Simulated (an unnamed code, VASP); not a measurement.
**NiMoIrPdW: VASP beside the unnamed code**

```
Ni Mo Pd Ir W
1.0
     4.14670    0.00000    0.00000
    -2.07335    3.59115    0.00000
     0.00000    0.00000    5.41629
Ni Mo Pd Ir W
1 1 1 1 1
Direct
  0.00000 0.00000 0.02221
  0.66667 0.33333 0.45996
  0.33333 0.66667 0.74601
  0.33333 0.66667 0.25641
  0.66667 0.33333 0.99985
```

Alike in both runs: task relaxation of cell and atoms; functional PBEsol; k mesh 4 × 4 × 3; occupations fermi-dirac, width 0.05 eV; collinear spin.

|  | VASP | unnamed code |
| --- | --- | --- |
| version | VASP 6.6.1 | unnamed code |
| potentials or method | VASP PAW PBE potentials, release 64 (Ni, Mo_sv, Pd, Ir, W_sv), cutoff 600 eV | all-electron PAW datasets made for the crystal |

```csv
,VASP,unnamed code,unnamed code less VASP
"gap on the k mesh at the Fermi level, each at its own relaxed structure (eV)",none,none,-
net moment per atom (μB),0.00,0.00,0.000
relaxed volume (Å³/atom),15.40,15.39,-0.012
relaxed length of the cell vector where the two differ most in proportion (Å),4.102,4.100,-0.0019
```

VASP's potentials were made for PBE, not for PBEsol. A gap of «none» marks a metal or a gap that the smearing closes. The unnamed code ran all-electron here, and VASP with PAW potentials.

The k mesh is coarse, so the values compare programs but aren't converged. Spin-orbit coupling is off throughout. Noted on the unnamed code's run: the k mesh is thin for a metal, which can move the energy by tens of meV per atom; the program listed the state as in doubt.

How long it took:

|  | VASP | unnamed code |
| --- | --- | --- |
| wall time | not given | 81 s |
| run on | 1 MPI rank | 8 threads |
| processor | AMD EPYC 7R13 (Zen 3) | AMD EPYC 9R45 (Zen 5) |
| GPUs | 1 NVIDIA H100 GPU | none |
| launch command | `mpirun -np 1 vasp_std > vasp.out` | `dft run input.yaml --threads 8 --pin off --max-ram 24576MiB --backend cpu --events-out ev --progress --plain --runs-dir out` |

Each run was timed once on a host shared with other jobs, which can slow it. The unnamed code's time covers its whole relaxation, of 14 steps. The unnamed code was a development build. These times show the scale of the cost.
